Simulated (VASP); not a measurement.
# PbO2 (Pnnm) in VASP: further runs

PbO2 is run at these levels: PBEsol; tasks: single point.

Everything below comes from runs of VASP 6.6.1. Logs are shortened: lines on timing, memory, paths and dates and some standing lists are left out, and cuts for length are marked.

**1. The cell of the first run**

The structure is orthorhombic, space group Pnnm (No. 58). Conventional cell: a = 4.772 Å, b = 5.053 Å, c = 3.450 Å, α = 90.00°, β = 90.00°, γ = 90.00°. Pb (site symmetry 2/m) has 6 O at 2.14 to 2.19 Å within 2.8 Å. Within 2.8 Å of O (site symmetry m) lie 3 Pb at 2.14 to 2.19 Å and 1 O at 2.68 Å.

**2. Single point, PBEsol (uniaxial strain along a: -4.5 %)**

Input file INCAR:

```
PREC = Accurate
ENCUT = 600
EDIFF = 1E-6
ISMEAR = 0
SIGMA = 0.1
LREAL = F
LASPH = T
NELM = 120
ALGO = Normal
ISIF = 2
LWAVE = F
LCHARG = F
GGA = PS
NBANDS = 35
GGA_COMPAT = F
```

Input file KPOINTS:

```
Automatic mesh
0
Gamma
  8 8 10
```

Input file POSCAR:

```
PbO2
1.0
    4.7723839689      0.0000000000      0.0000000000
    0.0000000000      5.0534798833      0.0000000000
    0.0000000000      0.0000000000      3.4499369534
Pb O
2 4
Direct
    0.0000000000      0.0000000000      0.0000000000
    0.5000000000      0.5000000000      0.5000000000
    0.2879525731      0.3257825854      0.0000000000
    0.2120474269      0.8257825854      0.5000000000
    0.7120474269      0.6742174146      0.0000000000
    0.7879525731      0.1742174146      0.5000000000
```

Potentials or basis: VASP PAW PBE potentials, release 64 (Pb_d, O).

The run is started by

```console
> cat potpaw_PBE.64/Pb_d/POTCAR potpaw_PBE.64/O/POTCAR > POTCAR
> mpirun -np 1 vasp_std > vasp.out
```

OUTCAR:

```text
PREC = Accurate
   ENCUT = 600
   EDIFF = 1E-6
   ISMEAR = 0
   LREAL = F
   LASPH = T
   NELM = 120
   ISIF = 2
   GGA = PS

 ion  position               nearest neighbor table
   1  0.000  0.000  0.000-   3 2.14   5 2.14   4 2.19   6 2.19   4 2.19   6 2.19   2 3.88   2 3.88
                             2 3.88   2 3.88   2 3.88   2 3.88   2 3.88   2 3.88
   2  0.500  0.500  0.500-   4 2.14   6 2.14   5 2.19   3 2.19   3 2.19   5 2.19   1 3.88   1 3.88
                             1 3.88   1 3.88   1 3.88   1 3.88   1 3.88   1 3.88
   3  0.288  0.326  0.000-   1 2.14   2 2.19   2 2.19
   4  0.212  0.826  0.500-   2 2.14   1 2.19   1 2.19
   5  0.712  0.674  0.000-   1 2.14   2 2.19   2 2.19
   6  0.788  0.174  0.500-   2 2.14   1 2.19   1 2.19

  LATTYP: Found a simple orthorhombic cell.
 ALAT       =     3.4499369534
 B/A-ratio  =     1.3833249805
 C/A-ratio  =     1.4648035461

  Lattice vectors:

 A1 = (   0.0000000000,   0.0000000000,   3.4499369534)
 A2 = (   4.7723839689,   0.0000000000,   0.0000000000)
 A3 = (   0.0000000000,   5.0534798833,   0.0000000000)

Analysis of symmetry for initial positions (statically):
=====================================================================
 Subroutine PRICEL returns:
 Original cell was already a primitive cell.

 Routine SETGRP: Setting up the symmetry group for a
 simple orthorhombic supercell.

 Subroutine GETGRP returns: Found  8 space group operations
 (whereof  4 operations were pure point group operations)
 out of a pool of  8 trial point group operations.

The static configuration has the point symmetry C_2h.
 The point group associated with its full space group is D_2h.

Analysis of symmetry for dynamics (positions and initial velocities):
=====================================================================
 Subroutine PRICEL returns:
 Original cell was already a primitive cell.

 Routine SETGRP: Setting up the symmetry group for a
 simple orthorhombic supercell.

 Subroutine GETGRP returns: Found  8 space group operations
 (whereof  4 operations were pure point group operations)
 out of a pool of  8 trial point group operations.

The dynamic configuration has the point symmetry C_2h.
 The point group associated with its full space group is D_2h.

 Subroutine INISYM returns: Found  8 space group operations
 (whereof  4 operations are pure point group operations),
 and found     1 'primitive' translations

----------------------------------------------------------------------------------------

                                     Primitive cell

  volume of cell :      83.2026

  direct lattice vectors                    reciprocal lattice vectors
     4.772383969  0.000000000  0.000000000     0.209538882  0.000000000  0.000000000
     0.000000000  5.053479883  0.000000000     0.000000000  0.197883443  0.000000000
     0.000000000  0.000000000  3.449936953     0.000000000  0.000000000  0.289860369

  length of vectors
     4.772383969  5.053479883  3.449936953     0.209538882  0.197883443  0.289860369

  position of ions in fractional coordinates (direct lattice)
     0.000000000  0.000000000  0.000000000
     0.500000000  0.500000000  0.500000000
     0.287952573  0.325782585  0.000000000
     0.212047427  0.825782585  0.500000000
     0.712047427  0.674217415  0.000000000
     0.787952573  0.174217415  0.500000000

  ion indices of the primitive-cell ions
   primitive index   ion index
                 1           1
                 2           2
                 3           3
                 4           4
                 5           5
                 6           6

----------------------------------------------------------------------------------------

 KPOINTS: Automatic mesh

Automatic generation of k-mesh.
 Grid dimensions read from file:
 generate k-points for:    8    8   10

 Generating k-lattice:

  Cartesian coordinates                     Fractional coordinates (reciprocal lattice)
     0.026192360  0.000000000  0.000000000     0.125000000  0.000000000  0.000000000
     0.000000000  0.024735430  0.000000000     0.000000000  0.125000000  0.000000000
     0.000000000  0.000000000  0.028986037     0.000000000  0.000000000  0.100000000

  Length of vectors
     0.026192360  0.024735430  0.028986037

  Shift w.r.t. Gamma in fractional coordinates (k-lattice)
     0.000000000  0.000000000  0.000000000

 Subroutine IBZKPT returns following result:
 ===========================================

 Found    150 irreducible k-points:

 Following reciprocal coordinates:
            Coordinates               Weight
  0.000000  0.000000  0.000000      1.000000
  0.125000  0.000000  0.000000      2.000000
  0.250000  0.000000  0.000000      2.000000
  0.375000  0.000000  0.000000      2.000000
  0.500000  0.000000  0.000000      1.000000
  0.000000  0.125000  0.000000      2.000000
[... 16 lines left out ...]
  0.250000  0.500000  0.000000      2.000000
  0.375000  0.500000  0.000000      2.000000
 [... further k-points ...]
   k-points           NKPTS =    150   k-points in BZ     NKDIM =    150   number of bands    NBANDS=     35
   number of dos      NEDOS =    301   number of ions     NIONS =      6
   total plane-waves  NPLWV =  44800
   dimension x,y,z NGX =    40 NGY =   40 NGZ =   28
   dimension x,y,z NGXF=    80 NGYF=   80 NGZF=   56
   ions per type =               2   4
   NGX,Y,Z   is equivalent  to a cutoff of  13.93, 13.16, 13.49 a.u.
   NGXF,Y,Z  is equivalent  to a cutoff of  27.87, 26.32, 26.99 a.u.
 SYSTEM =  unknown system
   PREC   = accura    normal or accurate (medium, high low for compatibility)
   ISTART =      0    job   : 0-new  1-cont  2-samecut
   ICHARG =      2    charge: 1-file 2-atom 10-const
   ISPIN  =      1    spin polarized calculation?
   LNONCOLLINEAR =      F non collinear calculations
   LSORBIT =      F    spin-orbit coupling
   LASPH  =      T    aspherical Exc in radial PAW
   ENCUT  =  600.0 eV  44.10 Ry    6.64 a.u.   9.53 10.09  6.89*2*pi/ulx,y,z
   NELM   =    120;   NELMIN=  2; NELMDL= -5     # of ELM steps
   EDIFF  = 0.1E-05   stopping-criterion for ELM
   LREAL  =      F    real-space projection
   EDIFFG = 0.1E-04   stopping-criterion for IOM
   NSW    =      0    number of steps for IOM
   IBRION =     -1    ionic relax: 0-MD 1-quasi-New 2-CG
   NFREE  =      0    steps in history (QN), initial steepest desc. (CG)
   ISIF   =      2    stress and relaxation
   ISYM   =      2    0-nonsym 1-usesym 2-fastsym
   POTIM  = 0.5000    time-step for ionic-motion
   TEBEG  =    0.0;   TEEND  =   0.0 temperature during run
   PSTRESS=    0.0 pullay stress
   NELECT =      52.0000    total number of electrons
   NUPDOWN=      -1.0000    fix difference up-down
   EMIN   =  10.00;   EMAX   =-10.00  energy-range for DOS
   EFERMI =   0.00;   METHOD = LEGACY
   ISMEAR =     0;   SIGMA  =   0.10  broadening in eV -4-tet -1-fermi 0-gaus
   EFERMI_NEDOS =   21; number of points for ismear=-14 and -15
   IALGO  =     38    algorithm
   IMIX   =      4    mixing-type and parameters
     AMIX     =   0.40;   BMIX     =  1.00
     AMIX_MAG =   1.60;   BMIX_MAG =  1.00
  volume/ion in A,a.u.               =      13.87        93.58
  Fermi-wavevector in a.u.,A,eV,Ry     =   1.399685  2.645021 26.655413  1.959118
  Thomas-Fermi vector in A             =   2.522720
   LORBIT       =      0    0 simple, 1 ext, 2 COOP (PROOUT), +10 PAW based schemes
   GGA     = PS    functional components
   LHFCALC =     F    Hartree Fock is set to
   AEXX    =    0.0000 exact exchange contribution
   IVDW    =     0    specifies the selected vdW correction
   LEPSILON=     F    determine dielectric tensor
   LRPA    =     F    only Hartree local field effects (RPA)
 non-spin polarized calculation
 Gauss-broadening in eV      SIGMA  =   0.10
  energy-cutoff  :      600.00
  volume of cell :       83.20
 maximum number of plane-waves:      2800
 NGX is ok and might be reduce to    40

 number of electron      52.0000004 magnetization

 Free energy of the ion-electron system (eV)
  ---------------------------------------------------
  ext. energy  EPLUGINS =         0.00000000
  ---------------------------------------------------
  free energy    TOTEN  =       -34.03894153 eV

  energy without entropy =      -34.03849087  energy(sigma->0) =      -34.03871620

 E-fermi :   4.3074     XC(G=0): -11.0176

 val. band max:        4.1690684338   @ k =   0.1250   0.0000   0.1000
 cond. band min:       4.3726927000   @ k =   0.0000   0.0000   0.0000
 fundamental gap:      0.2036242662
 Fermi energy:         4.3073689309

 k-point     1 :       0.0000    0.0000    0.0000
  band No.  band energies     occupation
      1     -13.9843      2.00000
      2     -13.8396      2.00000
      3     -12.1416      2.00000
      4     -12.0794      2.00000
      5     -11.1898      2.00000
      6     -10.9743      2.00000
[... 27 lines left out ...]
     34      15.5624      0.00000
     35      16.1335      0.00000

 k-point     2 :       0.1250    0.0000    0.0000
  band No.  band energies     occupation
      1     -13.9368      2.00000
      2     -13.8106      2.00000
      3     -12.3186      2.00000
      4     -12.1860      2.00000
      5     -10.9959      2.00000
      6     -10.9407      2.00000
[... 27 lines left out ...]
     34      15.8516      0.00000
     35      16.1800      0.00000

 k-point     3 :       0.2500    0.0000    0.0000
  band No.  band energies     occupation
      1     -13.8013      2.00000
      2     -13.7261      2.00000
      3     -12.6332      2.00000
      4     -12.4473      2.00000
      5     -10.9327      2.00000
      6     -10.9299      2.00000
[... 27 lines left out ...]
     34      16.3178      0.00000
     35      16.5884      0.00000

 k-point     4 :       0.3750    0.0000    0.0000
  band No.  band energies     occupation
      1     -13.6105      2.00000
      2     -13.5992      2.00000
      3     -12.9074      2.00000
      4     -12.7591      2.00000
      5     -10.9257      2.00000
      6     -10.9237      2.00000
[... 27 lines left out ...]
     34      16.4849      0.00000
     35      16.6119      0.00000

 k-point     5 :       0.5000    0.0000    0.0000
  band No.  band energies     occupation
      1     -13.5014      2.00000
      2     -13.5014      2.00000
      3     -12.9852      2.00000
      4     -12.9852      2.00000
      5     -10.9219      2.00000
      6     -10.9219      2.00000
[... 638 lines left out ...]
 k-point    22 :       0.1250    0.5000    0.0000
  band No.  band energies     occupation
      1     -13.6084      2.00000
      2     -13.6084      2.00000
      3     -12.8285      2.00000
      4     -12.8285      2.00000
      5     -10.9246      2.00000
      6     -10.9246      2.00000
[... 27 lines left out ...]
     34      15.8236      0.00000
     35      16.1563      0.00000

 k-point    23 :       0.2500    0.5000    0.0000
  band No.  band energies     occupation
      1     -13.7281      2.00000
      2     -13.7281      2.00000
      3     -12.5766      2.00000
      4     -12.5766      2.00000
      5     -10.9343      2.00000
      6     -10.9343      2.00000
[... 27 lines left out ...]
     34      15.7908      0.00000
     35      16.0837      0.00000

 k-point    24 :       0.3750    0.5000    0.0000
  band No.  band energies     occupation
      1     -13.8138      2.00000
      2     -13.8138      2.00000
      3     -12.3279      2.00000
      4     -12.3279      2.00000
      5     -10.9435      2.00000
      6     -10.9435      2.00000
[... 27 lines left out ...]
     34      15.7622      0.00000
     35      16.2747      0.00000

 [... further k-points ...]

------------------------ aborting loop because EDIFF is reached ----------------------------------------

  FORCE on cell =-STRESS in cart. coord.  units (eV):
  Direction    XX          YY          ZZ          XY          YZ          ZX
  --------------------------------------------------------------------------------------
  -------------------------------------------------------------------------------------
  Total        1.9365131      1.0620044      0.3721239      0.0000000      0.0000000      0.0000000
  in kB       37.2901349     20.4503073      7.1657401      0.0000000      0.0000000      0.0000000
  external PRESSURE =      21.6353941 kB  Pullay stress =       0.0000000 kB

 VOLUME and BASIS-vectors are now :
 -----------------------------------------------------------------------------
  energy-cutoff  :      600.00
  volume of cell :       83.20
      direct lattice vectors                 reciprocal lattice vectors
     4.772383969  0.000000000  0.000000000     0.209538882  0.000000000  0.000000000
     0.000000000  5.053479883  0.000000000     0.000000000  0.197883443  0.000000000
     0.000000000  0.000000000  3.449936953     0.000000000  0.000000000  0.289860369

 POSITION                                       TOTAL-FORCE (eV/Angst)
 -----------------------------------------------------------------------------------
      0.00000      0.00000      0.00000         0.000000      0.000000      0.000000
      2.38619      2.52674      1.72497         0.000000      0.000000      0.000000
      1.37422      1.64634      0.00000        -0.013663      0.000107     -0.000000
      1.01197      4.17308      1.72497         0.013663      0.000107      0.000000
      3.39816      3.40714      0.00000         0.013663     -0.000107      0.000000
      3.76041      0.88040      1.72497        -0.013663     -0.000107     -0.000000
 -----------------------------------------------------------------------------------
    total drift:                                0.000000     -0.000000      0.000000

  FREE ENERGIE OF THE ION-ELECTRON SYSTEM (eV)
  ---------------------------------------------------
  free  energy   TOTEN  =       -34.0389415312 eV

  energy  without entropy=      -34.0384908721  energy(sigma->0) =      -34.03871620
```

Run time: 13 min. Hardware: 1 thread of Intel Xeon 8259CL, shared host; peak memory 0.51 GiB.

What came out:

```yaml
Free_energy: -34.0389 eV
Pressure: 2.2 GPa
Largest_force: 0.014 eV/Å
Band_gap_on_the_k_mesh: 0.20 eV (least direct gap 0.36 eV)
```

Forces in eV/Å, atoms in the order of the input:
```
Pb   0.000  0.000  0.000
Pb   0.000  0.000  0.000
O   -0.014  0.000  0.000
O    0.014  0.000  0.000
O    0.014  0.000  0.000
O   -0.014  0.000  0.000
```

Caveat: the cell differs from its parent crystal (uniaxial strain along a: -4.5 %); the PAW data sets were made with another functional, which shifts forces and pressure a little; spin-orbit coupling is left out, which moves the levels of the heavy elements. A k mesh can miss the band edges.

**3. Single point, PBEsol (uniaxial strain along a: +4.5 %)**

Input file INCAR:

```
PREC = Accurate
ENCUT = 600
EDIFF = 1E-6
ISMEAR = 0
SIGMA = 0.1
LREAL = False
LASPH = True
NELM = 120
ALGO = Normal
ISIF = 2
LWAVE = False
LCHARG = False
GGA = PS
NBANDS = 35
GGA_COMPAT = False
```

Input file KPOINTS:

```
regular mesh
0
Gamma
  8 8 10
```

Input file POSCAR:

```
PbO2
1.0
    5.2221374319      0.0000000000      0.0000000000
    0.0000000000      4.9410415175      0.0000000000
    0.0000000000      0.0000000000      3.3731769222
Pb O
2 4
Direct
    0.0000000000      0.0000000000      0.0000000000
    0.5000000000      0.5000000000      0.5000000000
    0.3234356013      0.2905162151      0.0000000000
    0.1765643987      0.7905162151      0.5000000000
    0.6765643987      0.7094837849      0.0000000000
    0.8234356013      0.2094837849      0.5000000000
```

Potentials or basis: VASP PAW PBE potentials, release 64 (Pb_d, O).

The run is started by

```console
> cat potpaw_PBE.64/Pb_d/POTCAR potpaw_PBE.64/O/POTCAR > POTCAR
> mpirun -np 1 vasp_std > vasp.out
```

It took 14 min on 1 thread of Intel Xeon 8259CL, shared host; peak memory 0.52 GiB.

The run converged. Its results:

- Free energy: -34.0443 eV
- Pressure: -2.3 GPa
- Largest force: 0.023 eV/Å
- Band gap on the k mesh: 0.16 eV (least direct gap 0.28 eV)

Forces on the atoms (eV/Å):
```
Pb   0.000  0.000  0.000
Pb   0.000  0.000  0.000
O    0.009  0.021  0.000
O   -0.009  0.021  0.000
O   -0.009 -0.021  0.000
O    0.009 -0.021  0.000
```

Stress tensor (GPa, compression positive):
```
-3.79  0.00  0.00
 0.00 -2.09  0.00
 0.00  0.00 -1.00
```

Levels at points of the mesh, in eV from the valence-band top:
| k point | band 23 | band 24 | band 25 | band 26 | band 27 | band 28 | band 29 | band 30 |
| --- | --- | --- | --- | --- | --- | --- | --- | --- |
| (0.00, 0.00, 0.00) | -0.53 | -0.53 | -0.48 | -0.43 | 0.16 | 4.14 | 5.71 | 6.02 |
| (0.50, 0.00, 0.00) | -0.52 | -0.52 | -0.32 | -0.32 | 2.30 | 2.30 | 6.71 | 6.71 |
| (0.00, 0.50, 0.00) | -0.56 | -0.56 | -0.29 | -0.29 | 2.15 | 2.15 | 6.25 | 6.25 |
| (0.50, 0.50, 0.00) | -0.56 | -0.56 | -0.38 | -0.38 | 2.70 | 2.70 | 6.60 | 6.60 |
| (0.00, 0.00, 0.50) | -1.00 | -1.00 | -0.63 | -0.63 | 3.56 | 3.56 | 8.55 | 8.55 |
| (0.50, 0.00, 0.50) | -0.80 | -0.80 | -0.21 | -0.21 | 3.78 | 3.78 | 6.84 | 6.84 |
| (0.00, 0.50, 0.50) | -0.55 | -0.55 | -0.23 | -0.23 | 3.87 | 3.87 | 7.09 | 7.09 |
| (0.50, 0.50, 0.50) | -0.60 | -0.60 | -0.44 | -0.44 | 2.69 | 2.69 | 8.05 | 8.05 |

Caveat: the cell differs from its parent crystal (uniaxial strain along a: +4.5 %); the PAW data sets were made with another functional, which shifts forces and pressure a little; spin-orbit coupling is left out, which moves the levels of the heavy elements. A k mesh can miss the band edges.
